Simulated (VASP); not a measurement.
# CoO (I4/mmm) in VASP: single point with PBEsol+U

Aim: the single point of CoO with PBEsol+U.

Program: VASP 6.6.1. These are calculated values, not measurements. Logs are shortened: lines on timing, memory, paths and dates and some standing lists are left out, and cuts for length are marked.

### 1 The cell of the first run

The structure is tetragonal, space group I4/mmm (No. 139). The conventional cell has a = 3.016 Å, b = 3.016 Å, c = 4.215 Å, α = 90.00°, β = 90.00°, γ = 90.00°. Within 2.8 Å of Co (site symmetry 4/mmm) lie 6 O at 2.11 to 2.13 Å. Within 2.8 Å of O (site symmetry 4/mmm) lie 6 Co at 2.11 to 2.13 Å.

### 2 Single point, PBEsol+U

Input file INCAR:

```
  ALGO = Normal
  EDIFF = 1E-6
  ENCUT = 520
  GGA = PS
  ISIF = 2
  ISMEAR = 0
  LASPH = T
  LCHARG = T
  LDAU = T
  LDAUJ = 0.5 0
  LDAUL = 2 -1
  LDAUPRINT = 1
  LDAUTYPE = 1
  LDAUU = 4 0
  LELF = T
  LMAXMIX = 4
  LREAL = F
  LVHAR = T
  LWAVE = F
  NBANDS = 14
  NELM = 150
  PREC = Accurate
  SIGMA = 0.05
```

Input file KPOINTS:

```
k-points
0
Gamma
  9 9 9
```

Input file POSCAR:

```
CoO
1.0
   -1.5080004400      1.5080004400      2.1072503600
    1.5080004400     -1.5080004400      2.1072503600
    1.5080004400      1.5080004400     -2.1072503600
Co O
1 1
Direct
    0.0000000000      0.0000000000      0.0000000000
    0.5000000000      0.5000000000      0.0000000000
```

Potentials or basis: VASP PAW PBE potentials, release 64 (Co, O).

Started as:

```sh
> cat potpaw_PBE.64/Co/POTCAR potpaw_PBE.64/O/POTCAR > POTCAR
> mpirun -np 1 vasp_std > vasp.out
```

OUTCAR:

```text
EDIFF = 1E-6
   ENCUT = 520
   GGA = PS
   ISIF = 2
   ISMEAR = 0
   LASPH = T
   LREAL = F
   NELM = 150
   PREC = Accurate

 ion  position               nearest neighbor table
   1  0.000  0.000  0.000-   2 2.11   2 2.11   2 2.13   2 2.13   2 2.13   2 2.13
   2  0.500  0.500  0.000-   1 2.11   1 2.11   1 2.13   1 2.13   1 2.13   1 2.13

  LATTYP: Found a body centered tetragonal cell.
 ALAT       =     3.0160008800
 C/A-ratio  =     1.3973804676

  Lattice vectors:

 A1 = (  -1.5080004400,   1.5080004400,   2.1072503600)
 A2 = (   1.5080004400,  -1.5080004400,   2.1072503600)
 A3 = (   1.5080004400,   1.5080004400,  -2.1072503600)

Analysis of symmetry for initial positions (statically):
=====================================================================
 Subroutine PRICEL returns:
 Original cell was already a primitive cell.

 Routine SETGRP: Setting up the symmetry group for a
 body centered tetragonal supercell.

 Subroutine GETGRP returns: Found 16 space group operations
 (whereof 16 operations were pure point group operations)
 out of a pool of 16 trial point group operations.

The static configuration has the point symmetry D_4h.

Analysis of symmetry for dynamics (positions and initial velocities):
=====================================================================
 Subroutine PRICEL returns:
 Original cell was already a primitive cell.

 Routine SETGRP: Setting up the symmetry group for a
 body centered tetragonal supercell.

 Subroutine GETGRP returns: Found 16 space group operations
 (whereof 16 operations were pure point group operations)
 out of a pool of 16 trial point group operations.

The dynamic configuration has the point symmetry D_4h.

 Subroutine INISYM returns: Found 16 space group operations
 (whereof 16 operations are pure point group operations),
 and found     1 'primitive' translations

----------------------------------------------------------------------------------------

                                     Primitive cell

  volume of cell :      19.1681

  direct lattice vectors                    reciprocal lattice vectors
    -1.508000440  1.508000440  2.107250360     0.000000000  0.331564890  0.237276030
     1.508000440 -1.508000440  2.107250360     0.331564890  0.000000000  0.237276030
     1.508000440  1.508000440 -2.107250360     0.331564890  0.331564890  0.000000000

  length of vectors
     2.998105191  2.998105191  2.998105191     0.407719500  0.407719500  0.468903564

  position of ions in fractional coordinates (direct lattice)
     0.000000000  0.000000000  0.000000000
     0.500000000  0.500000000  0.000000000

  ion indices of the primitive-cell ions
   primitive index   ion index
                 1           1
                 2           2

----------------------------------------------------------------------------------------

 KPOINTS: k-points

Automatic generation of k-mesh.
 Grid dimensions read from file:
 generate k-points for:    9    9    9

 Generating k-lattice:

  Cartesian coordinates                     Fractional coordinates (reciprocal lattice)
     0.000000000  0.036840543  0.026364003     0.111111111  0.000000000  0.000000000
     0.036840543  0.000000000  0.026364003     0.000000000  0.111111111  0.000000000
     0.036840543  0.036840543  0.000000000     0.000000000  0.000000000  0.111111111

  Length of vectors
     0.045302167  0.045302167  0.052100396

  Shift w.r.t. Gamma in fractional coordinates (k-lattice)
     0.000000000  0.000000000  0.000000000

 Subroutine IBZKPT returns following result:
 ===========================================

 Found     75 irreducible k-points:

 Following reciprocal coordinates:
            Coordinates               Weight
  0.000000  0.000000  0.000000      1.000000
  0.111111  0.000000 -0.000000      8.000000
  0.222222  0.000000 -0.000000      8.000000
  0.333333  0.000000  0.000000      8.000000
  0.444444  0.000000 -0.000000      8.000000
  0.111111  0.111111 -0.000000      8.000000
[... 16 lines left out ...]
 -0.333333  0.333333  0.000000      4.000000
  0.444444  0.444444 -0.000000      8.000000
 [... further k-points ...]
   k-points           NKPTS =     75   k-points in BZ     NKDIM =     75   number of bands    NBANDS=     14
   number of dos      NEDOS =    301   number of ions     NIONS =      2
   total plane-waves  NPLWV =  13824
   dimension x,y,z NGX =    24 NGY =   24 NGZ =   24
   dimension x,y,z NGXF=    48 NGYF=   48 NGZF=   48
   ions per type =               1   1
   NGX,Y,Z   is equivalent  to a cutoff of  13.31, 13.31, 13.31 a.u.
   NGXF,Y,Z  is equivalent  to a cutoff of  26.62, 26.62, 26.62 a.u.
 SYSTEM =  unknown system
   PREC   = accura    normal or accurate (medium, high low for compatibility)
   ISTART =      0    job   : 0-new  1-cont  2-samecut
   ICHARG =      2    charge: 1-file 2-atom 10-const
   ISPIN  =      1    spin polarized calculation?
   LNONCOLLINEAR =      F non collinear calculations
   LSORBIT =      F    spin-orbit coupling
   LASPH  =      T    aspherical Exc in radial PAW
   ENCUT  =  520.0 eV  38.22 Ry    6.18 a.u.   5.57  5.57  5.57*2*pi/ulx,y,z
   NELM   =    150;   NELMIN=  2; NELMDL= -5     # of ELM steps
   EDIFF  = 0.1E-05   stopping-criterion for ELM
   LREAL  =      F    real-space projection
   EDIFFG = 0.1E-04   stopping-criterion for IOM
   NSW    =      0    number of steps for IOM
   IBRION =     -1    ionic relax: 0-MD 1-quasi-New 2-CG
   NFREE  =      0    steps in history (QN), initial steepest desc. (CG)
   ISIF   =      2    stress and relaxation
   ISYM   =      2    0-nonsym 1-usesym 2-fastsym
   POTIM  = 0.5000    time-step for ionic-motion
   TEBEG  =    0.0;   TEEND  =   0.0 temperature during run
   PSTRESS=    0.0 pullay stress
   NELECT =      15.0000    total number of electrons
   NUPDOWN=      -1.0000    fix difference up-down
   EMIN   =  10.00;   EMAX   =-10.00  energy-range for DOS
   EFERMI =   0.00;   METHOD = LEGACY
   ISMEAR =     0;   SIGMA  =   0.05  broadening in eV -4-tet -1-fermi 0-gaus
   EFERMI_NEDOS =   21; number of points for ismear=-14 and -15
   IALGO  =     38    algorithm
   IMIX   =      4    mixing-type and parameters
     AMIX     =   0.40;   BMIX     =  1.00
     AMIX_MAG =   1.60;   BMIX_MAG =  1.00
  volume/ion in A,a.u.               =       9.58        64.68
  Fermi-wavevector in a.u.,A,eV,Ry     =   1.508617  2.850872 30.965828  2.275924
  Thomas-Fermi vector in A             =   2.619047
   LORBIT       =      0    0 simple, 1 ext, 2 COOP (PROOUT), +10 PAW based schemes
 LDA+U is selected, type is set to LDAUTYPE =  1
   angular momentum for each species LDAUL =     2   -1
   U (eV)           for each species LDAUU =   4.0  0.0
   J (eV)           for each species LDAUJ =   0.5  0.0
   GGA     = PS    functional components
   LHFCALC =     F    Hartree Fock is set to
   AEXX    =    0.0000 exact exchange contribution
   IVDW    =     0    specifies the selected vdW correction
   LEPSILON=     F    determine dielectric tensor
   LRPA    =     F    only Hartree local field effects (RPA)
 non-spin polarized calculation
 Gauss-broadening in eV      SIGMA  =   0.05
  energy-cutoff  :      520.00
  volume of cell :       19.17
 maximum number of plane-waves:       533
   NGX = 11   NGY = 11   NGZ = 11

atom =   1  type =  1  l = 2

 onsite density matrix

spin component  1

  0.4189 -0.0000 -0.0000 -0.0000  0.0000
 -0.0000  0.9582  0.0000  0.0000  0.0000
 -0.0000  0.0000  0.3982  0.0000 -0.0000
 -0.0000  0.0000  0.0000  0.9582  0.0000
  0.0000  0.0000 -0.0000  0.0000  0.9571

spin component  2

  0.4189 -0.0000 -0.0000 -0.0000  0.0000
 -0.0000  0.9582  0.0000  0.0000  0.0000
 -0.0000  0.0000  0.3982  0.0000 -0.0000
 -0.0000  0.0000  0.0000  0.9582  0.0000
  0.0000  0.0000 -0.0000  0.0000  0.9571

 occupancies and eigenvectors

  o =  0.3982  v =  0.0000 -0.0000  1.0000  0.0000 -0.0000  0.0000  0.0000  0.0000  0.0000  0.0000      0.0000  0.0000  0.0000  0.0000  0.0000  0.0000  0.0000  0.0000  0.0000  0.0000
  o =  0.3982  v =  0.0000  0.0000  0.0000  0.0000  0.0000  0.0000 -0.0000  1.0000  0.0000 -0.0000      0.0000  0.0000  0.0000  0.0000  0.0000  0.0000  0.0000  0.0000  0.0000  0.0000
  o =  0.4189  v =  1.0000  0.0000  0.0000  0.0000  0.0000  0.0000  0.0000  0.0000  0.0000  0.0000      0.0000  0.0000  0.0000  0.0000  0.0000  0.0000  0.0000  0.0000  0.0000  0.0000
  o =  0.4189  v =  0.0000  0.0000  0.0000  0.0000  0.0000  1.0000  0.0000  0.0000  0.0000  0.0000      0.0000  0.0000  0.0000  0.0000  0.0000  0.0000  0.0000  0.0000  0.0000  0.0000
  o =  0.9571  v =  0.0000 -0.0000  0.0000 -0.0000  1.0000  0.0000  0.0000  0.0000  0.0000  0.0000      0.0000  0.0000  0.0000  0.0000  0.0000  0.0000  0.0000  0.0000  0.0000  0.0000
  o =  0.9571  v =  0.0000  0.0000  0.0000  0.0000  0.0000  0.0000 -0.0000  0.0000 -0.0000  1.0000      0.0000  0.0000  0.0000  0.0000  0.0000  0.0000  0.0000  0.0000  0.0000  0.0000
  o =  0.9582  v =  0.0000  0.0000  0.0000  0.0000  0.0000  0.0000 -0.9997 -0.0000  0.0249 -0.0000      0.0000  0.0000  0.0000  0.0000  0.0000  0.0000  0.0000  0.0000  0.0000  0.0000
  o =  0.9582  v =  0.0000 -0.9997 -0.0000  0.0249 -0.0000  0.0000  0.0000  0.0000  0.0000  0.0000      0.0000  0.0000  0.0000  0.0000  0.0000  0.0000  0.0000  0.0000  0.0000  0.0000
  o =  0.9582  v =  0.0000  0.0000  0.0000  0.0000  0.0000  0.0000 -0.0249  0.0000 -0.9997 -0.0000      0.0000  0.0000  0.0000  0.0000  0.0000  0.0000  0.0000  0.0000  0.0000  0.0000
  o =  0.9582  v =  0.0000 -0.0249  0.0000 -0.9997 -0.0000  0.0000  0.0000  0.0000  0.0000  0.0000      0.0000  0.0000  0.0000  0.0000  0.0000  0.0000  0.0000  0.0000  0.0000  0.0000

 number of electron      15.0000006 magnetization

 Free energy of the ion-electron system (eV)
  ---------------------------------------------------
  ext. energy  EPLUGINS =         0.00000000
  ---------------------------------------------------
  free energy    TOTEN  =       -11.23307477 eV

  energy without entropy =      -11.22927571  energy(sigma->0) =      -11.23117524

 E-fermi :   7.8337     XC(G=0): -12.6928

 val. band max:        7.8336811588   @ k =  -0.4444   0.4444   0.4444
 cond. band min:       7.8373519208   @ k =  -0.2222  -0.2222   0.2222
 fundamental gap:      0.0036707620
 Fermi energy:         7.8337194738

 k-point     1 :       0.0000    0.0000    0.0000
  band No.  band energies     occupation
      1     -12.5825      2.00000
      2       4.3745      2.00000
      3       4.4212      2.00000
      4       4.4212      2.00000
      5       4.8104      2.00000
      6       4.8104      2.00000
      7       4.9132      2.00000
      8       6.8688      2.00000
      9       6.8865      2.00000
     10       9.0118      0.00000
     11      24.5947      0.00000
     12      25.3331      0.00000
     13      25.3331      0.00000
     14      25.3925      0.00000

 k-point     2 :       0.1111    0.0000   -0.0000
  band No.  band energies     occupation
      1     -12.4566      2.00000
      2       3.3552      2.00000
      3       3.9304      2.00000
      4       3.9363      2.00000
      5       5.0269      2.00000
      6       5.0531      2.00000
      7       5.2083      2.00000
      8       7.2879      2.00000
      9       7.3169      2.00000
     10       9.7815      0.00000
     11      22.3092      0.00000
     12      25.0812      0.00000
     13      25.1760      0.00000
     14      26.9133      0.00000

 k-point     3 :       0.2222    0.0000   -0.0000
  band No.  band energies     occupation
      1     -12.1196      2.00000
      2       1.7775      2.00000
      3       3.2221      2.00000
      4       3.2256      2.00000
      5       5.3112      2.00000
      6       5.3245      2.00000
      7       5.5173      2.00000
      8       8.1114      0.00000
      9       8.1620      0.00000
     10      11.2502      0.00000
     11      19.8738      0.00000
     12      23.9174      0.00000
     13      24.1371      0.00000
     14      27.4760      0.00000
[... 324 lines left out ...]
 k-point    23 :      -0.3333    0.3333    0.0000
  band No.  band energies     occupation
      1     -11.5923      2.00000
      2       0.9078      2.00000
      3       3.2005      2.00000
      4       3.2818      2.00000
      5       4.0885      2.00000
      6       6.0521      2.00000
      7       6.1039      2.00000
      8       7.1985      2.00000
      9       7.9899      0.00001
     10      13.9272      0.00000
     11      18.6284      0.00000
     12      19.7190      0.00000
     13      23.5567      0.00000
     14      23.7322      0.00000

 k-point    24 :       0.4444    0.4444   -0.0000
  band No.  band energies     occupation
      1     -11.2878      2.00000
      2       0.8671      2.00000
      3       2.5531      2.00000
      4       3.1032      2.00000
      5       4.3611      2.00000
      6       5.9506      2.00000
      7       6.0113      2.00000
      8       7.5704      2.00000
      9       7.8236      1.22479
     10      14.5234      0.00000
     11      17.5389      0.00000
     12      18.8245      0.00000
     13      23.6974      0.00000
     14      24.1771      0.00000

 [... further k-points ...]
[... 5 lines left out ...]
  --------------------------------------------------------------------------------------
  -------------------------------------------------------------------------------------
  Total       -3.3986790     -3.3986790     -3.4349339      0.0000000     -0.0000000      0.0000000
  in kB     -284.0806590   -284.0806590   -287.1110487      0.0000000     -0.0000000      0.0000000
  external PRESSURE =    -285.0907889 kB  Pullay stress =       0.0000000 kB

 VOLUME and BASIS-vectors are now :
 -----------------------------------------------------------------------------
  energy-cutoff  :      520.00
  volume of cell :       19.17
      direct lattice vectors                 reciprocal lattice vectors
    -1.508000440  1.508000440  2.107250360     0.000000000  0.331564890  0.237276030
     1.508000440 -1.508000440  2.107250360     0.331564890  0.000000000  0.237276030
     1.508000440  1.508000440 -2.107250360     0.331564890  0.331564890  0.000000000

 POSITION                                       TOTAL-FORCE (eV/Angst)
 -----------------------------------------------------------------------------------
      0.00000      0.00000      0.00000         0.000000     -0.000000      0.000000
      0.00000      0.00000      2.10725        -0.000000      0.000000     -0.000000
 -----------------------------------------------------------------------------------
    total drift:                               -0.000000      0.000000     -0.000000

  FREE ENERGIE OF THE ION-ELECTRON SYSTEM (eV)
  ---------------------------------------------------
  free  energy   TOTEN  =       -11.2330747701 eV

  energy  without entropy=      -11.2292757126  energy(sigma->0) =      -11.23117524
```

It took 27 s on 1 thread of Intel Xeon 8259CL, shared host; peak memory 0.15 GiB.

Results:

- Free energy: -11.2331 eV
- Pressure: -28.5 GPa

Eigenvalues of the final occupation matrices:
```tsv
site	spin	trace	eigenvalues
site 1 d	1	3.69	0.40 0.42 0.96 0.96 0.96
site 1 d	2	3.69	0.40 0.42 0.96 0.96 0.96
```

Caveat: the PAW data sets were made with another functional, which shifts forces and pressure a little; an odd number of electrons without spin polarisation forces a metal; a magnetic or distorted state may lie lower; the run has no spin polarisation; U without spin polarisation on a metal has little footing. Spin polarisation is off, so any magnetic state and its effect on volume and gap are missing.
